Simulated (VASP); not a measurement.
# PrScO (P4/mmm) in VASP: further runs, part 2 of 2

VASP 6.6.1.

## Step 3: Single point, PBE (20.05 Å³/atom)

This run uses another cell than the first one, of 20.05 Å³/atom.

Contents of INCAR:

```
PREC = Accurate ; ENCUT = 600
EDIFF = 1E-6 ; ISMEAR = 0
SIGMA = 0.1 ; LREAL = False
LASPH = True ; NELM = 200
ALGO = Normal ; ISIF = 2
LWAVE = False ; LCHARG = False
GGA = PE ; NBANDS = 21
GGA_COMPAT = False ; LMAXMIX = 6
```

Contents of KPOINTS:

```
regular mesh
0
Gamma
  10 10 8
```

Contents of POSCAR:

```
PrScO
1.0
    3.7661977371      0.0000000000      0.0000000000
    0.0000000000      3.7661977371      0.0000000000
    0.0000000000      0.0000000000      4.2397890839
Pr Sc O
1 1 1
Direct
    0.0000000000      0.0000000000      0.5000000000
    0.5000000000      0.5000000000      0.0000000000
    0.5000000000      0.5000000000      0.5000000000
```

Potentials or basis: VASP PAW PBE potentials, release 64 (Pr_3, Sc_sv, O), 4f in core.

On the command line:

```
> cat potpaw_PBE.64/Pr_3/POTCAR potpaw_PBE.64/Sc_sv/POTCAR potpaw_PBE.64/O/POTCAR > POTCAR
> mpirun -np 1 vasp_std > vasp.out
```

OUTCAR:

```text
PREC = Accurate
   ENCUT = 600
   EDIFF = 1E-6
   ISMEAR = 0
   LREAL = False
   LASPH = True
   NELM = 200
   ISIF = 2
   GGA = PE

 ion  position               nearest neighbor table
   1  0.000  0.000  0.500-   3 2.66   3 2.66   3 2.66   3 2.66   2 3.40   2 3.40   2 3.40   2 3.40
                             2 3.40   2 3.40   2 3.40   2 3.40
   2  0.500  0.500  0.000-   3 2.12   3 2.12   1 3.40   1 3.40   1 3.40   1 3.40   1 3.40   1 3.40
                             1 3.40   1 3.40
   3  0.500  0.500  0.500-   2 2.12   2 2.12   1 2.66   1 2.66   1 2.66   1 2.66

  LATTYP: Found a simple tetragonal cell.
 ALAT       =     3.7661977371
 C/A-ratio  =     1.1257478709

  Lattice vectors:

 A1 = (   3.7661977371,   0.0000000000,   0.0000000000)
 A2 = (   0.0000000000,   3.7661977371,   0.0000000000)
 A3 = (   0.0000000000,   0.0000000000,   4.2397890839)

Analysis of symmetry for initial positions (statically):
=====================================================================
 Subroutine PRICEL returns:
 Original cell was already a primitive cell.

 Routine SETGRP: Setting up the symmetry group for a
 simple tetragonal supercell.

 Subroutine GETGRP returns: Found 16 space group operations
 (whereof 16 operations were pure point group operations)
 out of a pool of 16 trial point group operations.

The static configuration has the point symmetry D_4h.

Analysis of symmetry for dynamics (positions and initial velocities):
=====================================================================
 Subroutine PRICEL returns:
 Original cell was already a primitive cell.

 Routine SETGRP: Setting up the symmetry group for a
 simple tetragonal supercell.

 Subroutine GETGRP returns: Found 16 space group operations
 (whereof 16 operations were pure point group operations)
 out of a pool of 16 trial point group operations.

The dynamic configuration has the point symmetry D_4h.

 Subroutine INISYM returns: Found 16 space group operations
 (whereof 16 operations are pure point group operations),
 and found     1 'primitive' translations
[... 110 lines left out ...]
   EMIN   =  10.00;   EMAX   =-10.00  energy-range for DOS
   EFERMI =   0.00;   METHOD = LEGACY
   ISMEAR =     0;   SIGMA  =   0.10  broadening in eV -4-tet -1-fermi 0-gaus
   EFERMI_NEDOS =   21; number of points for ismear=-14 and -15
   IALGO  =     38    algorithm
   IMIX   =      4    mixing-type and parameters
     AMIX     =   0.40;   BMIX     =  1.00
     AMIX_MAG =   1.60;   BMIX_MAG =  1.00
  volume/ion in A,a.u.               =      20.05       135.28
  Fermi-wavevector in a.u.,A,eV,Ry     =   1.268851  2.397781 21.905152  1.609983
  Thomas-Fermi vector in A             =   2.401924
   LORBIT       =      0    0 simple, 1 ext, 2 COOP (PROOUT), +10 PAW based schemes
   GGA     = PE    functional components
   LHFCALC =     F    Hartree Fock is set to
   AEXX    =    0.0000 exact exchange contribution
   IVDW    =     0    specifies the selected vdW correction
   LEPSILON=     F    determine dielectric tensor
   LRPA    =     F    only Hartree local field effects (RPA)
 non-spin polarized calculation
 Gauss-broadening in eV      SIGMA  =   0.10
  energy-cutoff  :      600.00
  volume of cell :       60.14
 maximum number of plane-waves:      2037
   NGX = 15   NGY = 15   NGZ = 17

 number of electron      28.0000007 magnetization

 Free energy of the ion-electron system (eV)
  ---------------------------------------------------
  ext. energy  EPLUGINS =         0.00000000
  ---------------------------------------------------
  free energy    TOTEN  =       -21.86937508 eV

  energy without entropy =      -21.86457389  energy(sigma->0) =      -21.86697448

 E-fermi :   4.7327     XC(G=0): -10.4155

 val. band max:        4.6905336130   @ k =   0.1000   0.1000   0.5000
 cond. band min:       4.7626132911   @ k =   0.3000   0.3000   0.2500
 fundamental gap:      0.0720796781
 Fermi energy:         4.7327443438

 k-point     1 :       0.0000    0.0000    0.0000
  band No.  band energies     occupation
      1     -44.9142      2.00000
      2     -31.6803      2.00000
      3     -23.6256      2.00000
      4     -23.5381      2.00000
      5     -23.5381      2.00000
      6     -14.7345      2.00000
[... 565 lines left out ...]
     20       7.8776      0.00000
     21       8.9461      0.00000

 [... further k-points ...]
[... 5 lines left out ...]
  --------------------------------------------------------------------------------------
  -------------------------------------------------------------------------------------
  Total       -0.8993639     -0.8993639     -0.5796845      0.0000000      0.0000000     -0.0000000
  in kB      -23.9604814    -23.9604814    -15.4437140      0.0000000      0.0000000     -0.0000000
  external PRESSURE =     -21.1215589 kB  Pullay stress =       0.0000000 kB

 VOLUME and BASIS-vectors are now :
 -----------------------------------------------------------------------------
  energy-cutoff  :      600.00
  volume of cell :       60.14
      direct lattice vectors                 reciprocal lattice vectors
     3.766197737  0.000000000  0.000000000     0.265519781  0.000000000  0.000000000
     0.000000000  3.766197737  0.000000000     0.000000000  0.265519781  0.000000000
     0.000000000  0.000000000  4.239789084     0.000000000  0.000000000  0.235860789

 POSITION                                       TOTAL-FORCE (eV/Angst)
 -----------------------------------------------------------------------------------
      0.00000      0.00000      2.11989         0.000000      0.000000      0.000000
      1.88310      1.88310      0.00000         0.000000      0.000000      0.000000
      1.88310      1.88310      2.11989         0.000000      0.000000      0.000000
 -----------------------------------------------------------------------------------
    total drift:                                0.000000      0.000000     -0.000000

  FREE ENERGIE OF THE ION-ELECTRON SYSTEM (eV)
  ---------------------------------------------------
  free  energy   TOTEN  =       -21.8693750802 eV

  energy  without entropy=      -21.8645738889  energy(sigma->0) =      -21.86697448
```

Wall time 66 s (1 thread of Intel Xeon 6975P-C (Granite Rapids), shared host); peak memory 0.31 GiB.

What came out:

- Free energy: -21.8694 eV
- Pressure: -2.1 GPa
- Band gap on the k mesh: zero (bands 14 and 15 overlap by 1.28 eV)

Stress tensor (GPa, compression positive):
```
-2.40  0.00  0.00
 0.00 -2.40  0.00
 0.00  0.00 -1.54
```

Levels at points of the mesh, in eV from the Fermi level:
```tsv
k point	band 10	band 11	band 12	band 13	band 14	band 15	band 16	band 17	band 18	band 19
(0.00, 0.00, 0.00)	-4.42	-4.32	-4.32	-3.50	-1.72	1.01	1.01	1.73	1.76	2.34
(0.50, 0.00, 0.00)	-5.90	-5.41	-4.64	-1.15	-0.49	1.09	1.66	1.92	1.95	2.39
(0.50, 0.50, 0.00)	-4.40	-4.40	-4.35	-1.41	-0.73	-0.73	2.19	2.78	2.78	2.87
(0.00, 0.00, 0.50)	-6.13	-4.63	-4.63	-1.52	-0.51	0.27	1.53	1.99	1.99	2.33
(0.50, 0.00, 0.50)	-6.36	-6.16	-5.71	-1.81	0.41	1.11	1.73	2.80	2.96	3.03
(0.50, 0.50, 0.50)	-6.04	-4.70	-4.70	-0.99	-0.99	0.48	2.48	2.48	2.90	3.07
```

Caveat: spin-orbit coupling is left out, which moves the levels of the heavy elements; the 4f electrons are frozen in the core, so they carry no moment and show no levels; the run has no spin polarisation. With open d or f shells a metallic result of PBE can be an artefact of self-interaction; +U or a hybrid may open a gap.

## Step 4: Single point, PBE (20.63 Å³/atom)

This run uses another cell than the first one, of 20.63 Å³/atom.

Contents of INCAR:

```
SYSTEM = PrScO
  PREC = Accurate
  ENCUT = 600
  EDIFF = 1E-6
  ISMEAR = 0
  SIGMA = 0.1
  LREAL = .FALSE.
  LASPH = .TRUE.
  NELM = 200
  ALGO = Normal
  ISIF = 2
  LWAVE = .FALSE.
  LCHARG = .FALSE.
  GGA = PE
  NBANDS = 21
  GGA_COMPAT = .FALSE.
  LMAXMIX = 6
```

Contents of KPOINTS:

```
regular mesh
0
G
  10 10 8
  0 0 0
```

Contents of POSCAR:

```
PrScO
1.0
    3.8140459080      0.0000000000      0.0000000000
    0.0000000000      3.8140459080      0.0000000000
    0.0000000000      0.0000000000      4.2544879388
Pr Sc O
1 1 1
Direct
    0.0000000000      0.0000000000      0.5000000000
    0.5000000000      0.5000000000      0.0000000000
    0.5000000000      0.5000000000      0.5000000000
```

On the command line:

```
> cat potpaw_PBE.64/Pr_3/POTCAR potpaw_PBE.64/Sc_sv/POTCAR potpaw_PBE.64/O/POTCAR > POTCAR
> mpirun -np 1 vasp_std > vasp.out
```

It took 74 s on 1 thread of Intel Xeon 6975P-C (Granite Rapids), shared host; peak memory 0.32 GiB.

Results (log left out):

| Property | Result |
| --- | --- |
| Free energy | -21.8342 eV |
| Pressure | -4.1 GPa |
| Band gap on the k mesh | zero (bands 14 and 15 overlap by 1.18 eV) |

Stress tensor (GPa, compression positive):
```
-4.39  0.00  0.00
 0.00 -4.39  0.00
 0.00  0.00 -3.58
```

Levels at points of the mesh, in eV from the Fermi level:
```
           k point  band 10  band 11  band 12  band 13  band 14  band 15  band 16  band 17  band 18  band 19
(0.00, 0.00, 0.00)    -4.38    -4.28    -4.28    -3.46    -1.66     1.00     1.00     1.63     1.65     2.32
(0.50, 0.00, 0.00)    -5.79    -5.29    -4.57    -1.14    -0.52     1.09     1.61     1.87     1.91     2.28
(0.50, 0.50, 0.00)    -4.40    -4.40    -4.30    -1.37    -0.65    -0.65     2.02     2.68     2.68     2.77
(0.00, 0.00, 0.50)    -6.06    -4.59    -4.59    -1.53    -0.45     0.29     1.35     1.90     1.90     2.25
(0.50, 0.00, 0.50)    -6.26    -6.04    -5.59    -1.79     0.38     1.03     1.72     2.69     2.87     2.97
(0.50, 0.50, 0.50)    -5.96    -4.70    -4.70    -0.98    -0.98     0.47     2.46     2.46     2.79     2.89
```

Caveat: the cell stands under tension; spin-orbit coupling is left out, which moves the levels of the heavy elements; the 4f electrons are frozen in the core, so they carry no moment and show no levels; the run has no spin polarisation.

## Step 5: Single point, PBE (21.41 Å³/atom)

This run uses another cell than the first one, of 21.41 Å³/atom.

Contents of INCAR:

```
PREC = Accurate
ENCUT = 600
EDIFF = 1E-6
ISMEAR = 0
SIGMA = 0.1
LREAL = False
LASPH = True
NELM = 200
ALGO = Normal
ISIF = 2
LWAVE = False
LCHARG = False
GGA = PE
NBANDS = 21
GGA_COMPAT = False
LMAXMIX = 6
```

Contents of KPOINTS:

```
regular mesh
0
Gamma
  10 10 8
```

Contents of POSCAR:

```
PrScO
1.0
    3.8793784292      0.0000000000      0.0000000000
    0.0000000000      3.8793784292      0.0000000000
    0.0000000000      0.0000000000      4.2675798487
Pr Sc O
1 1 1
Direct
    0.0000000000      0.0000000000      0.5000000000
    0.5000000000      0.5000000000      0.0000000000
    0.5000000000      0.5000000000      0.5000000000
```

On the command line:

```
> cat potpaw_PBE.64/Pr_3/POTCAR potpaw_PBE.64/Sc_sv/POTCAR potpaw_PBE.64/O/POTCAR > POTCAR
> mpirun -np 1 vasp_std > vasp.out
```

It took 57 s on 1 thread of Intel Xeon 6975P-C (Granite Rapids), shared host; peak memory 0.33 GiB.

The run converged. Its results:

| Property | Result |
| --- | --- |
| Free energy | -21.7565 eV |
| Pressure | -6.3 GPa |
| Band gap on the k mesh | zero (bands 14 and 15 overlap by 1.05 eV) |

Stress tensor (GPa, compression positive):
```
-6.51  0.00  0.00
 0.00 -6.51  0.00
 0.00  0.00 -5.75
```

Levels at points of the mesh, in eV from the Fermi level:
```csv
k point,band 12,band 13,band 14,band 15,band 16,band 17
"(0.00, 0.00, 0.00)",-4.23,-3.42,-1.58,0.99,0.99,1.46
"(0.50, 0.00, 0.00)",-4.48,-1.13,-0.54,1.09,1.54,1.82
"(0.50, 0.50, 0.00)",-4.23,-1.34,-0.55,-0.55,1.78,2.55
"(0.00, 0.00, 0.50)",-4.54,-1.53,-0.38,0.32,1.14,1.77
"(0.50, 0.00, 0.50)",-5.44,-1.77,0.33,0.94,1.71,2.55
"(0.50, 0.50, 0.50)",-4.69,-0.96,-0.96,0.46,2.45,2.45
```

Caveat: the cell stands under tension; spin-orbit coupling is left out, which moves the levels of the heavy elements; the 4f electrons are frozen in the core, so they carry no moment and show no levels; the run has no spin polarisation. Spin polarisation is off, so any magnetic state and its effect on volume and gap are missing.

## Step 6: The runs side by side

```csv
cell,k mesh,gap on the mesh (eV),pressure (GPa)
"a = 3.163, b = 3.163, c = 5.502 Å, 3 atoms, atomic positions A",12 × 12 × 6,none,0.2
"a = 3.766, b = 3.766, c = 4.240 Å, 3 atoms, atomic positions B",10 × 10 × 8,none,-2.1
"a = 3.814, b = 3.814, c = 4.254 Å, 3 atoms, atomic positions B",10 × 10 × 8,none,-4.1
"a = 3.879, b = 3.879, c = 4.268 Å, 3 atoms, atomic positions B",10 × 10 × 8,none,-6.3
```

Alike in all rows: task single point; level PBE; potentials or basis VASP PAW PBE potentials, release 64 (Pr_3, Sc_sv, O), 4f in core; no spin polarisation; cutoff (eV) 600; smearing gaussian 0.1 eV.

Caveats: spin-orbit coupling is left out, which moves the levels of the heavy elements; the 4f electrons are frozen in the core, so they carry no moment and show no levels; the run has no spin polarisation; the cell stands under tension (at least some runs).

Total energies depend on the potentials used, so only differences within one code and one set of settings carry meaning.

The gap in the log of VASP goes by the Fermi energy; the results here count the filled bands.